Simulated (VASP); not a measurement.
# HfC in VASP: a series of runs, part 2 of 2

VASP 6.6.1. Earlier steps stand in the parts before.

### Step 3. Relaxation of shape and atoms at fixed volume, PBEsol (13.33 Å³/atom)

This run uses another cell than the first one, of 13.33 Å³/atom.

INCAR reads:

```
SYSTEM = HfC
ALGO = Normal ; EDIFF = 1E-6
EDIFFG = -0.01 ; ENCUT = 600
GGA = PS ; IBRION = 2
ISIF = 4 ; ISMEAR = 0
LASPH = .True. ; LCHARG = .False.
LREAL = .False. ; LWAVE = .False.
NELM = 100 ; NSW = 60
PREC = Accurate ; SIGMA = 0.05
```

KPOINTS reads:

```
k-points
0
Gamma
  12 12 10
  0 0 0
```

POSCAR reads:

```
HfC
1.0
    3.2491380884      0.0000000000      0.0000000000
   -1.6245690442      2.8138361249      0.0000000000
    0.0000000000      0.0000000000      2.9170785763
Hf C
1 1
Direct
    0.0000000000      0.0000000000      0.0000000000
    0.6666666667      0.3333333333      0.5000000000
```

Potentials or basis: VASP PAW PBE potentials, release 64 (Hf_pv, C).

The run is started by

```sh
cat potpaw_PBE.64/Hf_pv/POTCAR potpaw_PBE.64/C/POTCAR > POTCAR
mpirun -np 1 vasp_std > vasp.out
```

Wall time 53 s (1 thread of Intel Xeon Platinum 8259CL at 2.50GHz (Skylake/Cascade Lake), shared host); peak memory 0.18 GiB.

Results (log left out):

| Quantity | Value |
| --- | --- |
| Free energy | -20.6033 eV |
| Energy gained by relaxing | 0.2 meV/atom |
| Ionic steps | 3 |
| Pressure after relaxing | -8.4 GPa |
| Band gap on the k mesh | 0.06 eV (least direct gap 0.14 eV) |

Step by step:
```csv
step,energy change (eV),largest force (eV/Å),pressure (GPa),volume (Å³)
1,0.0000,0.0000,-8.48,26.67
2,-0.0002,0.0000,-8.30,26.67
3,-0.0003,0.0000,-8.36,26.67
```

Final structure:
```
Hf C
1.0
     3.25335    0.00000    0.00000
    -1.62668    2.81749    0.00000
     0.00000    0.00000    2.90953
Hf C
1 1
Direct
  0.00000 0.00000 0.00000
  0.66667 0.33333 0.50000
```

Levels at points of the mesh, in eV from the valence-band top:
```csv
k point,band 4,band 5,band 6,band 7,band 8,band 9,band 10,band 11
"(0.00, 0.00, 0.00)",-11.76,-1.52,-1.52,-1.09,1.77,4.80,6.25,6.25
"(0.50, 0.00, 0.00)",-9.27,-4.79,-0.80,-0.33,0.32,5.54,5.70,6.24
"(0.00, 0.00, 0.50)",-8.32,-5.95,-0.39,-0.39,2.16,2.16,5.30,5.30
"(0.50, 0.00, 0.50)",-8.99,-3.84,-2.22,-2.22,1.72,6.42,7.00,7.82
```

Caveat: the PAW data sets were made with another functional, which shifts forces and pressure a little; spin-orbit coupling is left out, which moves the levels of the heavy elements. A k mesh can miss the band edges.

### Step 4. Single point, PBEsol

This run uses another cell than the first one, of 12.82 Å³/atom.

INCAR reads:

```
  ALGO = Normal
  EDIFF = 1E-6
  ENCUT = 600
  GGA = PS
  GGA_COMPAT = F
  ISIF = 2
  ISMEAR = 0
  LASPH = T
  LCHARG = F
  LREAL = F
  LWAVE = F
  NBANDS = 14
  NELM = 120
  PREC = Accurate
  SIGMA = 0.05
```

KPOINTS reads:

```
k-points
0
Gamma
  12 12 10
```

POSCAR reads:

```
HfC
1.0
    3.2042974695      0.0000000000      0.0000000000
   -1.6021487348      2.7750030099      0.0000000000
    0.0000000000      0.0000000000      2.8839350368
Hf C
1 1
Direct
    0.0000000000      0.0000000000      0.0000000000
    0.6666666667      0.3333333333      0.5069349690
```

Potentials or basis: VASP PAW PBE potentials, release 64 (Hf_pv, C).

The run is started by

```sh
cat potpaw_PBE.64/Hf_pv/POTCAR potpaw_PBE.64/C/POTCAR > POTCAR
mpirun -np 1 vasp_std > vasp.out
```

OUTCAR:

```text
EDIFF = 1E-6
   ENCUT = 600
   GGA = PS
   ISIF = 2
   ISMEAR = 0
   LASPH = T
   LREAL = F
   NELM = 120
   PREC = Accurate

 ion  position               nearest neighbor table
   1  0.000  0.000  0.000-   2 2.33   2 2.33   2 2.33   2 2.36   2 2.36   2 2.36
   2  0.667  0.333  0.507-   1 2.33   1 2.33   1 2.33   1 2.36   1 2.36   1 2.36

  LATTYP: Found a hexagonal cell.
 ALAT       =     3.2042974695
 C/A-ratio  =     0.9000210075

  Lattice vectors:

[... 594 lines left out ...]
 [... further k-points ...]

------------------------ aborting loop because EDIFF is reached ----------------------------------------

  FORCE on cell =-STRESS in cart. coord.  units (eV):
  Direction    XX          YY          ZZ          XY          YZ          ZX
  --------------------------------------------------------------------------------------
  -------------------------------------------------------------------------------------
  Total       -0.0819215     -0.0819215     -0.1606407      0.0000000     -0.0000000      0.0000000
  in kB       -5.1183127     -5.1183127    -10.0365506      0.0000000     -0.0000000      0.0000000
  external PRESSURE =      -6.7577254 kB  Pullay stress =       0.0000000 kB

 VOLUME and BASIS-vectors are now :
 -----------------------------------------------------------------------------
  energy-cutoff  :      600.00
  volume of cell :       25.64
      direct lattice vectors                 reciprocal lattice vectors
     3.204297470  0.000000000  0.000000000     0.312080888  0.180179985  0.000000000
    -1.602148735  2.775003010  0.000000000     0.000000000  0.360359969  0.000000000
     0.000000000  0.000000000  2.883935037     0.000000000  0.000000000  0.346748449

 POSITION                                       TOTAL-FORCE (eV/Angst)
 -----------------------------------------------------------------------------------
      0.00000      0.00000      0.00000        -0.000000      0.000000      0.000774
      1.60215      0.92500      1.46197         0.000000     -0.000000     -0.000774
 -----------------------------------------------------------------------------------
    total drift:                               -0.000000      0.000000      0.000012

  FREE ENERGIE OF THE ION-ELECTRON SYSTEM (eV)
  ---------------------------------------------------
  free  energy   TOTEN  =       -20.6322201991 eV

  energy  without entropy=      -20.6319690917  energy(sigma->0) =      -20.63209465
```

OSZICAR:

```text
N       E                     dE             d eps       ncg     rms          rms(c)
DAV:   1     0.289286097708E+02    0.28929E+02   -0.80583E+03  4536   0.107E+03
DAV:   2    -0.222200461418E+02   -0.51149E+02   -0.48115E+02  5838   0.217E+02
DAV:   3    -0.239775159075E+02   -0.17575E+01   -0.17506E+01  5568   0.292E+01
DAV:   4    -0.239863247642E+02   -0.88089E-02   -0.88081E-02  5238   0.254E+00
DAV:   5    -0.239863869503E+02   -0.62186E-04   -0.62186E-04  5604   0.189E-01    0.530E+01
DAV:   6    -0.207875867889E+02    0.31988E+01   -0.12350E+01  4986   0.184E+01    0.405E+01
DAV:   7    -0.206672580262E+02    0.12033E+00   -0.75661E-01  5946   0.554E+00    0.253E+01
DAV:   8    -0.206407043653E+02    0.26554E-01   -0.13523E-01  6336   0.250E+00    0.698E+00
DAV:   9    -0.206324180397E+02    0.82863E-02   -0.25276E-02  5262   0.898E-01    0.163E+00
DAV:  10    -0.206322243509E+02    0.19369E-03   -0.99372E-04  5832   0.226E-01    0.150E-01
DAV:  11    -0.206322202416E+02    0.41093E-05   -0.56347E-05  5310   0.586E-02    0.934E-02
DAV:  12    -0.206322201991E+02    0.42520E-07   -0.28806E-06  5722   0.116E-02
   1 F= -.20632220E+02 E0= -.20632095E+02  d E =-.251107E-03
```

Wall time 83 s (1 thread of Intel Xeon 8481C, shared host); peak memory 0.21 GiB.

What came out:

| Item | Value |
| --- | --- |
| Free energy | -20.6322 eV |
| Pressure | -0.7 GPa |
| Band gap on the k mesh | zero (bands 7 and 8 overlap by 0.09 eV) |

Levels at points of the mesh, in eV from the Fermi level:
```csv
k point,band 3,band 4,band 5,band 6,band 7,band 8,band 9,band 10,band 11,band 12
"(0.00, 0.00, 0.00)",-29.14,-11.98,-1.60,-1.60,-1.22,1.78,5.09,6.46,6.46,6.99
"(0.50, 0.00, 0.00)",-29.06,-9.36,-4.90,-0.89,-0.46,0.36,5.70,5.99,6.52,8.37
"(0.00, 0.00, 0.50)",-29.45,-8.35,-6.13,-0.42,-0.42,2.18,2.18,5.45,5.45,6.32
"(0.50, 0.00, 0.50)",-29.58,-9.16,-3.99,-2.33,-2.28,1.80,6.72,7.33,8.20,9.98
```

Caveat: the PAW data sets were made with another functional, which shifts forces and pressure a little; spin-orbit coupling is left out, which moves the levels of the heavy elements.

### Step 5. Relaxation of cell and atoms, PBEsol

This run uses another cell than the first one, of 12.06 Å³/atom.

INCAR reads:

```
SYSTEM = HfC
PREC = Accurate
ENCUT = 600
EDIFF = 1E-7
ISMEAR = 0
SIGMA = 0.05
LREAL = .False.
LASPH = .True.
NELM = 120
ALGO = Normal
ISIF = 3
LWAVE = .False.
LCHARG = .False.
GGA = PS
IBRION = 2
NSW = 80
EDIFFG = -0.01
GGA_COMPAT = .False.
NELMIN = 4
```

KPOINTS reads:

```
Automatic mesh
0
Gamma
  12 12 10
  0 0 0
```

POSCAR reads:

```
HfC
1.0
    3.0557770295      0.0000000000      0.0000000000
   -1.5278885148      2.6463805359      0.0000000000
    0.0000000000      0.0000000000      2.9822869850
Hf C
1 1
Direct
    0.0000000000      0.0000000000      0.0000000000
    0.6666666667      0.3333333333      0.5000000000
```

The run is started by

```sh
cat potpaw_PBE.64/Hf_pv/POTCAR potpaw_PBE.64/C/POTCAR > POTCAR
mpirun -np 1 vasp_std > vasp.out
```

It took 54 s on 1 thread of Intel Xeon 8481C, shared host; peak memory 0.18 GiB.

It converged, with:

```yaml
Free_energy: -20.6315 eV
Relaxed_volume: 12.78 Å³/atom
Relaxed_cell: a = 3.202 Å, b = 3.202 Å, c = 2.879 Å, α = 90.00°, β = 90.00°, γ = 120.00°
Space_group_after_relaxing_to_0.1_Å: P-6m2 (No. 187)
Energy_gained_by_relaxing: 88.5 meV/atom
Ionic_steps: 5
Pressure_after_relaxing: 0.0 GPa
Band_gap_on_the_k_mesh: zero (bands 7 and 8 overlap by 0.10 eV)
```

The path:
```csv
step,energy change (eV),largest force (eV/Å),pressure (GPa),volume (Å³)
1,0.0000,0.0000,11.44,24.12
2,-0.1062,0.0000,-10.55,27.13
3,-0.1692,0.0000,-3.38,25.93
4,-0.1666,0.0000,4.22,25.15
5,-0.1770,0.0000,0.03,25.56
```

Final structure:
```
CELL_PARAMETERS angstrom
3.20202 0.00000 0.00000
-1.60101 2.77303 0.00000
0.00000 0.00000 2.87911
ATOMIC_POSITIONS crystal
Hf 0.00000 0.00000 0.00000
C 0.66667 0.33333 0.50000
```

Levels at points of the mesh, in eV from the Fermi level:
```
           k point  band 3  band 4  band 5  band 6  band 7  band 8  band 9  band 10  band 11
(0.00, 0.00, 0.00)  -29.12  -12.00   -1.61   -1.61   -1.22    1.78    5.11     6.49     6.49
(0.50, 0.00, 0.00)  -29.04   -9.36   -4.91   -0.89   -0.46    0.36    5.72     6.00     6.54
(0.00, 0.00, 0.50)  -29.43   -8.35   -6.15   -0.43   -0.43    2.18    2.18     5.45     5.45
(0.50, 0.00, 0.50)  -29.57   -9.17   -4.00   -2.34   -2.28    1.81    6.74     7.36     8.22
```

Caveat: the PAW data sets were made with another functional, which shifts forces and pressure a little; spin-orbit coupling is left out, which moves the levels of the heavy elements.

### Step 6. Overview

```tsv
task	cell	gap on the mesh (eV)	pressure (GPa)
relaxation of shape and atoms at fixed volume	relaxed from a = 3.226, b = 3.226, c = 2.903 Å, angles 90.0, 90.0, 120.0°, 2 atoms, atomic positions A	none	-4.7
relaxation of shape and atoms at fixed volume	relaxed from a = 3.249, b = 3.249, c = 2.917 Å, angles 90.0, 90.0, 120.0°, 2 atoms, atomic positions A	0.06	-8.4
single point	a = 3.204, b = 3.204, c = 2.884 Å, angles 90.0, 90.0, 120.0°, 2 atoms, atomic positions B	none	-0.7
relaxation of cell and atoms	relaxed from a = 3.056, b = 3.056, c = 2.982 Å, angles 90.0, 90.0, 120.0°, 2 atoms, atomic positions A	none	0.0
```

Alike in all rows: level PBEsol; potentials or basis VASP PAW PBE potentials, release 64 (Hf_pv, C); no spin polarisation; k mesh 12 × 12 × 10; cutoff (eV) 600; smearing gaussian 0.05 eV.

Caveats: the PAW data sets were made with another functional, which shifts forces and pressure a little; spin-orbit coupling is left out, which moves the levels of the heavy elements.

Total energies depend on the potentials used, so only differences within one code and one set of settings carry meaning.
